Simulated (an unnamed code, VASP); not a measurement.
## One calculation of ZnO, two programs

```
Zn O
1.0
     3.24931    0.00000    0.00000
    -1.62465    2.81398    0.00000
     0.00000    0.00000    5.20571
Zn O
2 2
Cartesian
  1.6247 0.9380 0.0000
  0.0000 1.8760 2.6029
  0.0000 1.8760 4.5759
  1.6247 0.9380 1.9730
```

Alike in both runs: task single point; functional PBE; k mesh 9 × 9 × 5; occupations gaussian, width 0.022 eV; no spin polarisation.

```csv
,VASP,unnamed code
version,VASP 6.6.1,unnamed code
potentials or method,"VASP PAW PBE potentials, release 64 (Zn, O_h)",unnamed-code PAW
plane-wave cutoff (eV),1340,420
valence electrons in the cell,36,36
```

VASP gave:

| Item | Value |
| --- | --- |
| gap on the k mesh at the Fermi level (eV) | 0.79 |
| least direct gap on the mesh (eV) | 0.79 |
| pressure (GPa) | 5.8 |
| traceless stress, the component that is largest in VASP (GPa) | 1.16 |
| rms of the force components (eV/Å) | 0.042 |

Task: Which values does the unnamed code return?

Result: gap on the k mesh at the Fermi level (eV): 0.80; least direct gap on the mesh (eV): 0.80; pressure (GPa): 4.9; traceless stress, the component that is largest in VASP (GPa): 1.14; rms of the force components (eV/Å): 0.040.

Atom by atom the forces differ by 0.002 eV/Å (rms over components).

Noted on the unnamed code's run: odd divisions of the mesh miss points on the zone boundary, where band edges often lie, so the gap on the mesh can be too wide.

Time and hardware:

- unnamed code: 4.4 s of wall time on 2 threads of an Intel Xeon at 2.5 GHz (Skylake/Cascade Lake), started by `dft run input.yaml --threads 2 --pin off --max-ram 5632MiB --backend cpu --events-out ev --progress --plain --runs-dir out`.

Each time is that of a single run on a host shared with other jobs, which can slow it. A run may also have computed things that aren't shown. The unnamed code was a development build.
